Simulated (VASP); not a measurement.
TeMoS: single point with r2SCAN

System: TeMoS, a slab with vacuum.

```
Mo S Te
1.0
     3.36756    0.00000    0.00000
    -1.68378    2.91640    0.00000
     0.00000    0.00000   31.05335
Mo S Te
1 1 1
Cartesian
  0.0000 1.9443 9.1398
  1.6838 0.9721 10.6043
  1.6838 0.9721 7.2559
```

```yaml
Program: VASP 6.6.1
Task: single point
Functional: r2SCAN
Potentials_or_basis: VASP PAW PBE potentials, release 64 (Mo_sv, S, Te)
Cutoff: 440 eV
k_mesh: 6 × 6 × 1
Occupations: gaussian, width 0.01 eV
Spin: no spin polarisation
Dipole_correction: yes
Further_INCAR_settings: ALGO = Normal; EDIFF = 1e-06; NBANDS = 20
```

| Property | Result |
| --- | --- |
| Largest force | 0.026 eV/Å |
| Band gap on the k mesh | 1.04 eV (least direct gap 1.47 eV) |

Forces on the atoms (eV/Å):
```
Mo   0.000  0.000  0.023
S    0.000  0.000  0.003
Te   0.000  0.000 -0.026
```

Levels at points of the mesh, in eV from the valence-band top:
```
           k point  band 10  band 11  band 12  band 13  band 14  band 15  band 16  band 17
(0.00, 0.00, 0.00)    -2.66    -1.21    -1.21     0.00     2.56     2.56     3.65     3.65
(0.50, 0.00, 0.00)    -3.36    -2.22    -0.89    -0.87     1.60     1.80     3.29     3.87
```

Run time: 5.4 min on 1 thread of Intel Xeon 8481C (shared host), peak memory 0.41 GiB.

Caveat: the PAW data sets were made with another functional, which shifts forces and pressure a little; spin-orbit coupling is left out, which moves the levels of the heavy elements.
